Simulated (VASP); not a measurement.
## MnS: relaxation of cell and atoms with PBEsol+U

MnS:

```
Mn S
1.0
     0.00000    2.47346    2.47346
     2.47346    0.00000    2.47346
     2.47346    2.47346    0.00000
Mn S
1 1
Direct
  0.00000 0.00000 0.00000
  0.75000 0.75000 0.75000
```

- Program: VASP 6.6.1
- Task: relaxation of cell and atoms
- Functional: PBEsol
- Potentials or basis: VASP PAW PBE potentials, release 64 (Mn_sv, S)
- Cutoff: 680 eV
- k mesh: 9 × 9 × 9
- Occupations: fermi-dirac, width 0.05 eV
- Spin: collinear spin, ferromagnetic start
- Starting moments: [4.0, 0.0] μB
- Hubbard terms: Mn d U = 8.0 eV
- Dipole correction: no
- Further INCAR settings: ALGO = Normal; EDIFF = 1e-07; IBRION = 2; EDIFFG = -0.01; NSW = 60; ISIF = 3

```yaml
Relaxed_volume: 22.87 Å³/atom
Relaxed_cell: a = 4.014 Å, b = 4.014 Å, c = 4.014 Å, α = 60.00°, β = 60.00°, γ = 60.00°
Space_group_after_relaxing_to_0.1_Å: F-43m (No. 216)
Energy_gained_by_relaxing: 1082.4 meV/atom
Ionic_steps: 21
Pressure_after_relaxing: 0.0 GPa
Band_gap_on_the_k_mesh: 1.53 eV
Net_moment: -5.00 μB per cell
Site_moments: Mn -4.60; S +0.01 μB
Valence_electrons_inside_the_program's_atomic_spheres: Mn 12.90; S 3.77
```

The path:
| step | energy change (eV) | largest force (eV/Å) | pressure (GPa) | volume (Å³) |
| --- | --- | --- | --- | --- |
| 1 | 0.0000 | 0.0000 | 62.25 | 30.27 |
| 2 | -1.4097 | 0.0000 | -9.74 | 64.01 |
| 3 | -2.1638 | 0.0000 | -0.67 | 46.21 |
| 4 | -2.1648 | 0.0000 | -0.18 | 45.85 |
| 5 | -2.1646 | 0.0000 | 0.32 | 45.49 |
| 6 | -2.1646 | 0.0000 | 0.32 | 45.49 |
| 7 | -2.1647 | 0.0000 | 0.32 | 45.50 |
| 8 | -2.1647 | 0.0000 | 0.31 | 45.50 |
| 9 | -2.1647 | 0.0000 | 0.31 | 45.50 |
| 10 | -2.1647 | 0.0000 | 0.31 | 45.50 |
| 11 | -2.1647 | 0.0000 | 0.31 | 45.50 |
| 12 | -2.1647 | 0.0000 | 0.31 | 45.50 |
| 13 | -2.1647 | 0.0000 | 0.31 | 45.50 |
| 14 | -2.1647 | 0.0000 | 0.30 | 45.51 |
| 15 | -2.1647 | 0.0000 | 0.30 | 45.51 |
| 16 | -2.1647 | 0.0000 | 0.29 | 45.52 |
| 17 | -2.1647 | 0.0000 | 0.26 | 45.54 |
| 18 | -2.1648 | 0.0000 | 0.22 | 45.58 |
| 19 | -2.1649 | 0.0000 | 0.11 | 45.66 |
| 20 | -2.1648 | 0.0000 | -0.15 | 45.83 |
| 21 | -2.1649 | 0.0000 | -0.02 | 45.73 |

Final structure:
```
CELL_PARAMETERS angstrom
0.00000 2.83836 2.83836
2.83836 0.00000 2.83836
2.83836 2.83836 0.00000
ATOMIC_POSITIONS crystal
Mn 0.00000 0.00000 0.00000
S 0.75000 0.75000 0.75000
```

Levels at points of the mesh, in eV from the valence-band top:
Spin up:
```tsv
k point	band 5	band 6	band 7	band 8	band 9	band 10	band 11	band 12
(0.00, 0.00, 0.00)	-12.55	-1.84	-1.84	-1.84	2.37	4.60	4.60	6.57
```
Spin down:
```
           k point  band 11  band 12  band 13  band 14  band 15  band 16
(0.00, 0.00, 0.00)     0.00     0.00     0.00     1.53     6.50     6.50
```

Eigenvalues of the final occupation matrices:
```tsv
site	spin	trace	eigenvalues
site 1 d	1	0.10	0.01 0.01 0.03 0.03 0.03
site 1 d	2	4.67	0.93 0.93 0.94 0.94 0.94
```

Wall time 16 min on 1 thread of AMD EPYC 7R43 64-Core Processor (Zen 3) (shared host), peak memory 0.18 GiB.

Caveat: the volume moved by over 15 % at a fixed basis, so the end points are rough; the PAW data sets were made with another functional, which shifts forces and pressure a little; a cell with one magnetic atom can't hold antiferromagnetic order, which such compounds often take. The state reached can hang on the start; a lower one may exist.
